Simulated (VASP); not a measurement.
Al: electric field gradients with PBE

Crystal: Al.

```
Al
1.0
     0.00000    2.02398    2.00374
     2.02398    0.00000    2.00374
     2.02398    2.02398    0.00000
Al
1
Cartesian
  0.0000 0.0000 0.0000
```

This cell differs from its parent crystal: zz strain of -1 %.

```
Program                : VASP 6.6.1
Task                   : electric field gradients
Functional             : PBE
Potentials or basis    : VASP PAW PBE potentials, release 64 (Al)
Cutoff                 : 400 eV
k mesh                 : 14 × 14 × 14
Occupations            : fermi-dirac, width 0.05 eV
Spin                   : no spin polarisation
Dipole correction      : no
Further INCAR settings : ALGO = Normal; EDIFF = 1e-08; NBANDS = 8
```

The pressure is 0.1 GPa. The band gap on the k mesh is zero (an odd number of electrons rules out a gap without spin polarisation) and the largest electric field gradient by atom is Al -0.4 V/Å².

Stress tensor (GPa, compression positive):
```
-0.05  0.00  0.00
 0.00 -0.05  0.00
 0.00  0.00  0.43
```

Levels at points of the mesh, in eV from the Fermi level:
```
           k point  band 1  band 2  band 3  band 4
(0.00, 0.00, 0.00)  -11.14   12.64   12.64   12.75
(0.50, 0.00, 0.00)   -4.59   -4.36   11.37   11.40
(0.50, 0.50, 0.00)   -2.81   -1.44    5.21    5.52
(0.50, 0.00, 0.50)   -2.96   -1.64    5.33    5.67
```

Electric field gradients, principal values (V/Å²):
```
atom  least  middle  greatest (by size)
1 Al  0.218   0.218              -0.435
```

Run time: 19 s on 1 thread of AMD EPYC 7R13 Processor (Zen 3), on a shared host, peak memory 0.1 GiB.

Caveat: the cell differs from its parent crystal (zz strain of -1 %); without QUAD_EFG the Cq values of the log hold for a quadrupole moment of 1 mb, not for the nuclei.
